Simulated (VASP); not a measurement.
Wanted: the native input for a VASP 6.6.1 run.

```yaml
Task: single point
Functional: PBEsol
Potentials_or_basis: VASP PAW PBE potentials, release 64 (Sn_d, Se)
Cutoff: 520 eV
k_mesh: 12 × 12 × 1
Occupations: fermi-dirac, width 0.02 eV
Spin: no spin polarisation
Dipole_correction: yes
Further_INCAR_settings: ALGO = Normal; EDIFF = 1e-07; NBANDS = 20
```

The structure of SnSe2 lies in POSCAR:

```
SnSe2
1.0
    3.7297027569      0.0000000000      0.0000000000
   -1.8648513784      3.2300173360      0.0000000000
    0.0000000000      0.0000000000     30.5319178408
Sn Se
1 2
Direct
    0.3333333333      0.6666666667      0.2947734907
    0.6666666667      0.3333333333      0.3508175159
    0.6666666667      0.3333333333      0.2387294656
```

These files were run (other wordings do the same):

INCAR

```
SYSTEM = SnSe2
PREC = Accurate
ENCUT = 520
EDIFF = 1E-7
ISMEAR = -1
SIGMA = 0.02
LREAL = .False.
LASPH = .True.
NELM = 60
ALGO = Normal
ISIF = 2
LWAVE = .False.
LCHARG = .False.
LDIPOL = .True.
IDIPOL = 3
DIPOL = 0.5 0.5 0.295
GGA = PS
NBANDS = 20
```

KPOINTS

```
Automatic mesh
0
Gamma
  12 12 1
  0 0 0
```

Potentials or basis: VASP PAW PBE potentials, release 64 (Sn_d, Se).

Launch:

```sh
$ cat potpaw_PBE.64/Sn_d/POTCAR potpaw_PBE.64/Se/POTCAR > POTCAR
$ mpirun -np 1 vasp_std > vasp.out
```

Results of the run:

The largest force is 0.022 eV/Å and the band gap on the k mesh is zero (band 13 reaches -3.45 eV, above the bottom of band 14 at -3.49 eV).

Caveat: the PAW data sets were made with another functional, which shifts forces and pressure a little; spin-orbit coupling is left out, which moves the levels of the heavy elements.

It took 3 min on 1 thread of Intel(R) Xeon(R) Platinum 8559C (Emerald Rapids), with other jobs on the host, peak memory 0.51 GiB.
